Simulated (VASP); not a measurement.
# GaN (P6_3mc) in VASP: notebook

Runs on GaN. Level: r2SCAN. Tasks: single point.

All numbers are computed with VASP 6.6.1; they aren't measurements. Logs are shortened: lines on timing, memory, paths and dates and some standing lists are left out, and cuts for length are marked.

## 1. The cell of the first run

Symmetry: P6_3mc, No. 186, hexagonal system. The conventional cell has a = 3.143 Å, b = 3.143 Å, c = 5.119 Å, α = 90.00°, β = 90.00°, γ = 120.00°. Within 2.5 Å of Ga (site symmetry 3m) lie 4 N at 1.92 to 1.93 Å. N (site symmetry 3m) has 4 Ga at 1.92 to 1.93 Å within 2.5 Å.

## 2. Single point, r2SCAN

The input, POSCAR:

```
GaN
1.0
    3.1432633348      0.0000000000      0.0000000000
   -1.5716316674      2.7221458987      0.0000000000
    0.0000000000      0.0000000000      5.1190132553
Ga N
2 2
Direct
    0.6666666667      0.3333333333      0.4991458256
    0.3333333333      0.6666666667      0.9991458256
    0.6666666667      0.3333333333      0.8758541744
    0.3333333333      0.6666666667      0.3758541744
```

The input, INCAR.step1:

```
ALGO = Normal ; EDIFF = 1E-4
ENCUT = 520 ; GGA = PE
ISMEAR = 0 ; LASPH = T
LCHARG = F ; LREAL = F
LWAVE = T ; NBANDS = 26
NELM = 60 ; PREC = Accurate
SIGMA = 0.02
```

The input, INCAR.step2:

```
ALGO = Normal ; EDIFF = 1E-6
ENCUT = 520 ; ISIF = 2
ISMEAR = 0 ; ISTART = 1
LASPH = T ; LCHARG = F
LMIXTAU = T ; LREAL = F
LWAVE = F ; METAGGA = R2SCAN
NBANDS = 26 ; NELM = 60
PREC = Accurate ; SIGMA = 0.02
```

The input, KPOINTS:

```
k-points
0
Gamma
  12 12 6
```

Potentials or basis: VASP PAW PBE potentials, release 64 (Ga_d, N).

The run is started by

```bash
> cat potpaw_PBE.64/Ga_d/POTCAR potpaw_PBE.64/N/POTCAR > POTCAR
> cp INCAR.step1 INCAR
> mpirun -np 1 vasp_std > vasp.out
> cp INCAR.step2 INCAR
> mpirun -np 1 vasp_std > vasp.out
```

OUTCAR:

```text
EDIFF = 1E-6
   ENCUT = 520
   ISIF = 2
   ISMEAR = 0
   ISTART = 1
   LASPH = T
   LREAL = F
   METAGGA = R2SCAN
   NELM = 60
   PREC = Accurate

 ion  position               nearest neighbor table
   1  0.667  0.333  0.499-   4 1.92   4 1.92   4 1.92   3 1.93
   2  0.333  0.667  0.999-   3 1.92   3 1.92   3 1.92   4 1.93
   3  0.667  0.333  0.876-   2 1.92   2 1.92   2 1.92   1 1.93
   4  0.333  0.667  0.376-   1 1.92   1 1.92   1 1.92   2 1.93

  LATTYP: Found a hexagonal cell.
 ALAT       =     3.1432633348
 C/A-ratio  =     1.6285664642

  Lattice vectors:

 A1 = (   3.1432633348,   0.0000000000,   0.0000000000)
 A2 = (  -1.5716316674,   2.7221458987,   0.0000000000)
 A3 = (   0.0000000000,   0.0000000000,   5.1190132553)

Analysis of symmetry for initial positions (statically):
=====================================================================
 Subroutine PRICEL returns:
 Original cell was already a primitive cell.

 Routine SETGRP: Setting up the symmetry group for a
 hexagonal supercell.

 Subroutine GETGRP returns: Found 12 space group operations
 (whereof  6 operations were pure point group operations)
 out of a pool of 24 trial point group operations.

The static configuration has the point symmetry C_3v.
 The point group associated with its full space group is C_6v.

Analysis of symmetry for dynamics (positions and initial velocities):
=====================================================================
 Subroutine PRICEL returns:
 Original cell was already a primitive cell.

 Routine SETGRP: Setting up the symmetry group for a
 hexagonal supercell.

 Subroutine GETGRP returns: Found 12 space group operations
 (whereof  6 operations were pure point group operations)
 out of a pool of 24 trial point group operations.

The dynamic configuration has the point symmetry C_3v.
 The point group associated with its full space group is C_6v.

 Subroutine INISYM returns: Found 12 space group operations
 (whereof  6 operations are pure point group operations),
 and found     1 'primitive' translations

----------------------------------------------------------------------------------------

                                     Primitive cell

  volume of cell :      43.8004

  direct lattice vectors                    reciprocal lattice vectors
     3.143263335  0.000000000  0.000000000     0.318140701  0.183678619  0.000000000
    -1.571631667  2.722145899  0.000000000     0.000000000  0.367357238  0.000000000
     0.000000000  0.000000000  5.119013255     0.000000000  0.000000000  0.195350149

  length of vectors
     3.143263335  3.143263335  5.119013255     0.367357238  0.367357238  0.195350149

  position of ions in fractional coordinates (direct lattice)
     0.666666667  0.333333333  0.499145826
     0.333333333  0.666666667  0.999145826
     0.666666667  0.333333333  0.875854174
     0.333333333  0.666666667  0.375854174

  ion indices of the primitive-cell ions
   primitive index   ion index
                 1           1
                 2           2
                 3           3
                 4           4

----------------------------------------------------------------------------------------

 KPOINTS: k-points

Automatic generation of k-mesh.
 Grid dimensions read from file:
 generate k-points for:   12   12    6

 Generating k-lattice:

  Cartesian coordinates                     Fractional coordinates (reciprocal lattice)
     0.026511725  0.015306552  0.000000000     0.083333333 -0.000000000  0.000000000
     0.000000000  0.030613103  0.000000000     0.000000000  0.083333333  0.000000000
     0.000000000  0.000000000  0.032558358     0.000000000  0.000000000  0.166666667

  Length of vectors
     0.030613103  0.030613103  0.032558358

  Shift w.r.t. Gamma in fractional coordinates (k-lattice)
     0.000000000  0.000000000  0.000000000

 Subroutine IBZKPT returns following result:
 ===========================================

 Found     76 irreducible k-points:

 Following reciprocal coordinates:
            Coordinates               Weight
  0.000000  0.000000  0.000000      1.000000
  0.083333  0.000000  0.000000      6.000000
  0.166667  0.000000  0.000000      6.000000
  0.250000  0.000000  0.000000      6.000000
  0.333333  0.000000  0.000000      6.000000
  0.416667  0.000000  0.000000      6.000000
[... 16 lines left out ...]
  0.250000  0.000000  0.166667     12.000000
  0.333333  0.000000  0.166667     12.000000
 [... further k-points ...]
   k-points           NKPTS =     76   k-points in BZ     NKDIM =     76   number of bands    NBANDS=     26
   number of dos      NEDOS =    301   number of ions     NIONS =      4
   total plane-waves  NPLWV =  23040
   dimension x,y,z NGX =    24 NGY =   24 NGZ =   40
   dimension x,y,z NGXF=    48 NGYF=   48 NGZF=   80
   ions per type =               2   2
   NGX,Y,Z   is equivalent  to a cutoff of  12.69, 12.69, 12.99 a.u.
   NGXF,Y,Z  is equivalent  to a cutoff of  25.39, 25.39, 25.98 a.u.
 SYSTEM =  unknown system
   PREC   = accura    normal or accurate (medium, high low for compatibility)
   ISTART =      1    job   : 0-new  1-cont  2-samecut
   ICHARG =      0    charge: 1-file 2-atom 10-const
   ISPIN  =      1    spin polarized calculation?
   LNONCOLLINEAR =      F non collinear calculations
   LSORBIT =      F    spin-orbit coupling
   LASPH  =      T    aspherical Exc in radial PAW
   ENCUT  =  520.0 eV  38.22 Ry    6.18 a.u.   5.84  5.84  9.52*2*pi/ulx,y,z
   NELM   =     60;   NELMIN=  2; NELMDL=  0     # of ELM steps
   EDIFF  = 0.1E-05   stopping-criterion for ELM
   LREAL  =      F    real-space projection
   EDIFFG = 0.1E-04   stopping-criterion for IOM
   NSW    =      0    number of steps for IOM
   IBRION =     -1    ionic relax: 0-MD 1-quasi-New 2-CG
   NFREE  =      0    steps in history (QN), initial steepest desc. (CG)
   ISIF   =      2    stress and relaxation
   ISYM   =      2    0-nonsym 1-usesym 2-fastsym
   POTIM  = 0.5000    time-step for ionic-motion
   TEBEG  =    0.0;   TEEND  =   0.0 temperature during run
   PSTRESS=    0.0 pullay stress
   NELECT =      36.0000    total number of electrons
   NUPDOWN=      -1.0000    fix difference up-down
   EMIN   =  10.00;   EMAX   =-10.00  energy-range for DOS
   EFERMI =   0.00;   METHOD = LEGACY
   ISMEAR =     0;   SIGMA  =   0.02  broadening in eV -4-tet -1-fermi 0-gaus
   EFERMI_NEDOS =   21; number of points for ismear=-14 and -15
   IALGO  =     38    algorithm
   IMIX   =      4    mixing-type and parameters
     AMIX     =   0.40;   BMIX     =  1.00
     AMIX_MAG =   1.60;   BMIX_MAG =  1.00
  volume/ion in A,a.u.               =      10.95        73.89
  Fermi-wavevector in a.u.,A,eV,Ry     =   1.533497  2.897889 31.995627  2.351612
  Thomas-Fermi vector in A             =   2.640556
   LORBIT       =      0    0 simple, 1 ext, 2 COOP (PROOUT), +10 PAW based schemes
   METAGGA = R2SCAN    functional components
   LHFCALC =     F    Hartree Fock is set to
   AEXX    =    0.0000 exact exchange contribution
   IVDW    =     0    specifies the selected vdW correction
   LEPSILON=     F    determine dielectric tensor
   LRPA    =     F    only Hartree local field effects (RPA)
 non-spin polarized calculation
 Gauss-broadening in eV      SIGMA  =   0.02
  energy-cutoff  :      520.00
  volume of cell :       43.80
 maximum number of plane-waves:      1200
 NGX is ok and might be reduce to    24

 number of electron      36.0000036 magnetization

 Free energy of the ion-electron system (eV)
  ---------------------------------------------------
  ext. energy  EPLUGINS =         0.00000000
  ---------------------------------------------------
  free energy    TOTEN  =       -43.76634468 eV

  energy without entropy =      -43.76634468  energy(sigma->0) =      -43.76634468

 E-fermi :   5.6657     XC(G=0): -12.8884

 val. band max:        5.5223903910   @ k =   0.0000   0.0000   0.0000
 cond. band min:       8.1275151226   @ k =   0.0000   0.0000   0.0000
 fundamental gap:      2.6051247316
 Fermi energy:         5.6657417189

 k-point     1 :       0.0000    0.0000    0.0000
  band No.  band energies     occupation
      1     -11.6265      2.00000
      2     -10.5043      2.00000
      3      -8.3402      2.00000
      4      -8.3226      2.00000
      5      -8.3226      2.00000
      6      -8.2458      2.00000
[... 18 lines left out ...]
     25      18.3047      0.00000
     26      18.3047      0.00000

 k-point     2 :       0.0833    0.0000    0.0000
  band No.  band energies     occupation
      1     -11.5520      2.00000
      2     -10.4812      2.00000
      3      -8.3334      2.00000
      4      -8.3108      2.00000
      5      -8.2999      2.00000
      6      -8.2366      2.00000
[... 18 lines left out ...]
     25      17.9393      0.00000
     26      18.4782      0.00000

 k-point     3 :       0.1667    0.0000    0.0000
  band No.  band energies     occupation
      1     -11.3461      2.00000
      2     -10.4227      2.00000
      3      -8.3058      2.00000
      4      -8.2816      2.00000
      5      -8.2388      2.00000
      6      -8.1987      2.00000
[... 18 lines left out ...]
     25      17.9723      0.00000
     26      18.8724      0.00000

 k-point     4 :       0.2500    0.0000    0.0000
  band No.  band energies     occupation
      1     -11.0625      2.00000
      2     -10.3549      2.00000
      3      -8.2751      2.00000
      4      -8.2512      2.00000
      5      -8.1757      2.00000
      6      -8.1262      2.00000
[... 18 lines left out ...]
     25      17.9319      0.00000
     26      19.4129      0.00000
[... 496 lines left out ...]
      1     -11.2686      2.00000
      2     -10.4602      2.00000
      3      -8.3001      2.00000
      4      -8.2772      2.00000
      5      -8.2352      2.00000
      6      -8.1967      2.00000
[... 18 lines left out ...]
     25      17.5677      0.00000
     26      18.6374      0.00000

 k-point    23 :       0.2500    0.0000    0.1667
  band No.  band energies     occupation
      1     -10.9977      2.00000
      2     -10.3801      2.00000
      3      -8.2743      2.00000
      4      -8.2435      2.00000
      5      -8.1893      2.00000
      6      -8.1351      2.00000
[... 18 lines left out ...]
     25      17.6773      0.00000
     26      19.2329      0.00000

 k-point    24 :       0.3333    0.0000    0.1667
  band No.  band energies     occupation
      1     -10.7360      2.00000
      2     -10.3166      2.00000
      3      -8.2620      2.00000
      4      -8.2220      2.00000
      5      -8.1525      2.00000
      6      -8.0781      2.00000
[... 18 lines left out ...]
     25      17.9045      0.00000
     26      19.7997      0.00000

 [... further k-points ...]
[... 5 lines left out ...]
  --------------------------------------------------------------------------------------
  -------------------------------------------------------------------------------------
  Total        2.5544181      2.5544181      2.4912507      0.0000000      0.0000000      0.0000000
  in kB       93.4381306     93.4381306     91.1275288      0.0000000      0.0000000      0.0000000
  external PRESSURE =      92.6679300 kB  Pullay stress =       0.0000000 kB

 VOLUME and BASIS-vectors are now :
 -----------------------------------------------------------------------------
  energy-cutoff  :      520.00
  volume of cell :       43.80
      direct lattice vectors                 reciprocal lattice vectors
     3.143263335  0.000000000  0.000000000     0.318140701  0.183678619  0.000000000
    -1.571631667  2.722145899  0.000000000     0.000000000  0.367357238  0.000000000
     0.000000000  0.000000000  5.119013255     0.000000000  0.000000000  0.195350149

 POSITION                                       TOTAL-FORCE (eV/Angst)
 -----------------------------------------------------------------------------------
      1.57163      0.90738      2.55513         0.000000     -0.000000      0.007490
     -0.00000      1.81476      5.11464        -0.000000      0.000000      0.007490
      1.57163      0.90738      4.48351         0.000000     -0.000000     -0.007490
     -0.00000      1.81476      1.92400         0.000000     -0.000000     -0.007490
 -----------------------------------------------------------------------------------
    total drift:                                0.000002      0.000003      0.034115

  FREE ENERGIE OF THE ION-ELECTRON SYSTEM (eV)
  ---------------------------------------------------
  free  energy   TOTEN  =       -43.7663446760 eV

  energy  without entropy=      -43.7663446760  energy(sigma->0) =      -43.76634468
```

It took 98 s on 1 thread of Intel Xeon 6975P-C (Granite Rapids), shared host; peak memory 0.21 GiB.

What came out:

```yaml
Free_energy: -43.7663 eV
Pressure: 9.3 GPa
Largest_force: 0.007 eV/Å
Band_gap_on_the_k_mesh: 2.61 eV
```

Forces in eV/Å, atoms in the order of the input:
```
Ga   0.000  0.000  0.007
Ga   0.000  0.000  0.007
N    0.000  0.000 -0.007
N    0.000  0.000 -0.007
```

Caveat: the cell stands under pressure; the PAW data sets were made with another functional, which shifts forces and pressure a little.

## 3. Single point, r2SCAN

POSCAR is that of step 2.

The input, INCAR.step1:

```
SYSTEM = GaN
  PREC = Accurate
  ENCUT = 520
  ISMEAR = 0
  SIGMA = 0.02
  LREAL = .False.
  LASPH = .True.
  NELM = 80
  NBANDS = 26
  GGA = PE
  ALGO = Normal
  EDIFF = 1E-4
  LWAVE = .True.
  LCHARG = .False.
```

The input, INCAR.step2:

```
SYSTEM = GaN
  PREC = Accurate
  ENCUT = 520
  EDIFF = 1E-7
  ISMEAR = 0
  SIGMA = 0.02
  LREAL = .False.
  LASPH = .True.
  NELM = 80
  ALGO = Normal
  ISIF = 2
  LWAVE = .False.
  LCHARG = .False.
  METAGGA = R2SCAN
  LMIXTAU = .True.
  NBANDS = 26
  ISTART = 1
```

The input, KPOINTS:

```
regular mesh
0
Gamma
  12 12 6
  0 0 0
```

Potentials or basis: VASP PAW PBE potentials, release 64 (Ga_d, N).

The run is started by

```bash
> cat potpaw_PBE.64/Ga_d/POTCAR potpaw_PBE.64/N/POTCAR > POTCAR
> cp INCAR.step1 INCAR
> mpirun -np 1 vasp_std > vasp.out
> cp INCAR.step2 INCAR
> mpirun -np 1 vasp_std > vasp.out
```

Run time: 2.1 min. Hardware: 1 thread of Intel Xeon 6975P-C (Granite Rapids), shared host; peak memory 0.21 GiB.

It converged, with:

| Property | Result |
| --- | --- |
| Free energy | -43.7663 eV |
| Pressure | 9.3 GPa |
| Largest force | 0.007 eV/Å |
| Band gap on the k mesh | 2.61 eV |

Forces on the atoms (eV/Å):
```
Ga   0.000  0.000  0.007
Ga   0.000  0.000  0.007
N    0.000  0.000 -0.007
N    0.000  0.000 -0.007
```

Stress tensor (GPa, compression positive):
```
9.36 0.00 0.00
0.00 9.36 0.00
0.00 0.00 9.13
```

Levels at points of the mesh, in eV from the valence-band top:
| k point | band 16 | band 17 | band 18 | band 19 | band 20 | band 21 |
| --- | --- | --- | --- | --- | --- | --- |
| (0.00, 0.00, 0.00) | -0.04 | 0.00 | 0.00 | 2.61 | 5.07 | 10.19 |
| (0.50, 0.00, 0.00) | -2.98 | -2.35 | -1.08 | 5.70 | 6.33 | 6.68 |
| (0.00, 0.00, 0.50) | -0.57 | -0.57 | -0.57 | 5.02 | 5.02 | 9.39 |
| (0.50, 0.00, 0.50) | -2.10 | -2.04 | -2.04 | 5.02 | 5.02 | 8.67 |

Caveat: the cell stands under pressure; the PAW data sets were made with another functional, which shifts forces and pressure a little.

## 4. Single point, r2SCAN

This run uses another cell than the first one, of 11.20 Å³/atom.

The input, POSCAR:

```
GaN
1.0
    3.1673908107      0.0000000000      0.0000000000
   -1.5836954054      2.7430409058      0.0000000000
    0.0000000000      0.0000000000      5.1578601960
Ga N
2 2
Direct
    0.6666666667      0.3333333333      0.4991277544
    0.3333333333      0.6666666667      0.9991277544
    0.6666666667      0.3333333333      0.8758722456
    0.3333333333      0.6666666667      0.3758722456
```

The input, INCAR.step1:

```
PREC = Accurate
ENCUT = 520
ISMEAR = 0
SIGMA = 0.02
LREAL = False
LASPH = True
NELM = 60
NBANDS = 26
GGA = PE
ALGO = Normal
EDIFF = 1E-4
LWAVE = True
LCHARG = False
```

The input, INCAR.step2:

```
PREC = Accurate
ENCUT = 520
EDIFF = 1E-6
ISMEAR = 0
SIGMA = 0.02
LREAL = False
LASPH = True
NELM = 60
ALGO = Normal
ISIF = 2
LWAVE = False
LCHARG = False
METAGGA = R2SCAN
LMIXTAU = True
NBANDS = 26
ISTART = 1
```

The input, KPOINTS:

```
regular mesh
0
Gamma
  12 12 6
```

Potentials or basis: VASP PAW PBE potentials, release 64 (Ga_d, N).

The run is started by

```bash
> cat potpaw_PBE.64/Ga_d/POTCAR potpaw_PBE.64/N/POTCAR > POTCAR
> cp INCAR.step1 INCAR
> mpirun -np 1 vasp_std > vasp.out
> cp INCAR.step2 INCAR
> mpirun -np 1 vasp_std > vasp.out
```

OUTCAR:

```text
PREC = Accurate
   ENCUT = 520
   EDIFF = 1E-6
   ISMEAR = 0
   LREAL = False
   LASPH = True
   NELM = 60
   ISIF = 2
   METAGGA = R2SCAN
   ISTART = 1

 ion  position               nearest neighbor table
   1  0.667  0.333  0.499-   4 1.94   4 1.94   4 1.94   3 1.94
   2  0.333  0.667  0.999-   3 1.94   3 1.94   3 1.94   4 1.94
   3  0.667  0.333  0.876-   2 1.94   2 1.94   2 1.94   1 1.94
   4  0.333  0.667  0.376-   1 1.94   1 1.94   1 1.94   2 1.94

  LATTYP: Found a hexagonal cell.
[... 890 lines left out ...]
     25      17.4991      0.00000
     26      19.3312      0.00000

 [... further k-points ...]
[... 5 lines left out ...]
  --------------------------------------------------------------------------------------
  -------------------------------------------------------------------------------------
  Total        1.1752342      1.1752342      1.1309236     -0.0000000      0.0000000      0.0000000
  in kB       42.0176245     42.0176245     40.4334081     -0.0000000      0.0000000      0.0000000
  external PRESSURE =      41.4895523 kB  Pullay stress =       0.0000000 kB

 VOLUME and BASIS-vectors are now :
 -----------------------------------------------------------------------------
  energy-cutoff  :      520.00
  volume of cell :       44.81
      direct lattice vectors                 reciprocal lattice vectors
     3.167390811  0.000000000  0.000000000     0.315717276  0.182279455  0.000000000
    -1.583695405  2.743040906  0.000000000     0.000000000  0.364558909  0.000000000
     0.000000000  0.000000000  5.157860196     0.000000000  0.000000000  0.193878849

 POSITION                                       TOTAL-FORCE (eV/Angst)
 -----------------------------------------------------------------------------------
      1.58370      0.91435      2.57443        -0.000000     -0.000000      0.005441
     -0.00000      1.82869      5.15336         0.000000      0.000000      0.005441
      1.58370      0.91435      4.51763         0.000000      0.000000     -0.005441
     -0.00000      1.82869      1.93870         0.000000      0.000000     -0.005441
 -----------------------------------------------------------------------------------
    total drift:                                0.000002      0.000004      0.037095

  FREE ENERGIE OF THE ION-ELECTRON SYSTEM (eV)
  ---------------------------------------------------
  free  energy   TOTEN  =       -43.8094143329 eV

  energy  without entropy=      -43.8094143329  energy(sigma->0) =      -43.80941433
```

OUTCAR.step1:

```text
PREC = Accurate
   ENCUT = 520
   ISMEAR = 0
   LREAL = False
   LASPH = True
[... 927 lines left out ...]
      1.58370      0.91435      2.57443        -0.000000      0.000000      0.005713
     -0.00000      1.82869      5.15336         0.000000     -0.000000      0.005713
      1.58370      0.91435      4.51763         0.000000     -0.000000     -0.005713
     -0.00000      1.82869      1.93870        -0.000000      0.000000     -0.005713
 -----------------------------------------------------------------------------------
    total drift:                               -0.000001     -0.000001      0.000526

  FREE ENERGIE OF THE ION-ELECTRON SYSTEM (eV)
  ---------------------------------------------------
  free  energy   TOTEN  =       -24.2643404761 eV

  energy  without entropy=      -24.2643404761  energy(sigma->0) =      -24.26434048
```

Wall time 97 s (1 thread of Intel Xeon 6975P-C (Granite Rapids), shared host); peak memory 0.21 GiB.

Results:

* Free energy: -43.8094 eV
* Pressure: 4.1 GPa
* Largest force: 0.005 eV/Å
* Band gap on the k mesh: 2.45 eV

Forces on the atoms (eV/Å):
```
Ga   0.000  0.000  0.005
Ga   0.000  0.000  0.005
N    0.000  0.000 -0.005
N    0.000  0.000 -0.005
```

Caveat: the cell stands under pressure; the PAW data sets were made with another functional, which shifts forces and pressure a little.
